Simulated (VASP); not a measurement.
Set up this calculation in VASP 6.6.1, as the native input.

* Task: single point
* Functional: PBE
* Potentials or basis: VASP PAW PBE potentials, release 64 (Mo_sv, W_sv, Nb_sv)
* Cutoff: 400 eV
* k mesh: 10 × 10 × 1
* Occupations: fermi-dirac, width 0.05 eV
* Spin: no spin polarisation
* Dipole correction: yes
* Further INCAR settings: ALGO = Normal; EDIFF = 1e-06; NBANDS = 50; NELMDL = -8

The structure of NbMoW lies in POSCAR:

```
NbMoW
1.0
    2.7822635170      0.0000000000      0.0000000000
    0.9321694463      2.6214595937      0.0000000000
    0.0000000000      0.0000000000     26.3073710605
Mo W Nb
2 2 2
Direct
    0.5000000000      0.5000000000      0.2850912006
    0.0000000000      0.0000000000      0.5438844857
    0.0000000000      0.0000000000      0.3678115602
    0.5000000000      0.5000000000      0.6266048453
    0.5000000000      0.5000000000      0.4561155143
    0.0000000000      0.0000000000      0.7149087994
```

These files were run (other wordings do the same):

INCAR

```
SYSTEM = NbMoW
PREC = Accurate ; ENCUT = 400
EDIFF = 1E-6 ; ISMEAR = -1
SIGMA = 0.05 ; LREAL = .False.
LASPH = .True. ; NELM = 120
ALGO = Normal ; ISIF = 2
LWAVE = .False. ; LCHARG = .False.
LDIPOL = .True. ; IDIPOL = 3
DIPOL = 0.5 0.5 0.499 ; GGA = PE
NBANDS = 50 ; GGA_COMPAT = .False.
NELMDL = -8
```

KPOINTS

```
Automatic mesh
0
Gamma
  10 10 1
  0 0 0
```

Potentials or basis: VASP PAW PBE potentials, release 64 (Mo_sv, W_sv, Nb_sv).

Command:

```bash
$ cat potpaw_PBE.64/Mo_sv/POTCAR potpaw_PBE.64/W_sv/POTCAR potpaw_PBE.64/Nb_sv/POTCAR > POTCAR
$ mpirun -np 1 vasp_std > vasp.out
```

Results of the run:

| Quantity | Value |
| --- | --- |
| Largest force | 0.699 eV/Å |
| Band gap on the k mesh | zero (bands 41 and 42 overlap by 2.30 eV) |

Caveat: spin-orbit coupling is left out, which moves the levels of the heavy elements.

Wall time 8.8 min on 1 thread of Intel(R) Xeon(R) Processor (Emerald Rapids), with other jobs on the host, peak memory 0.34 GiB.
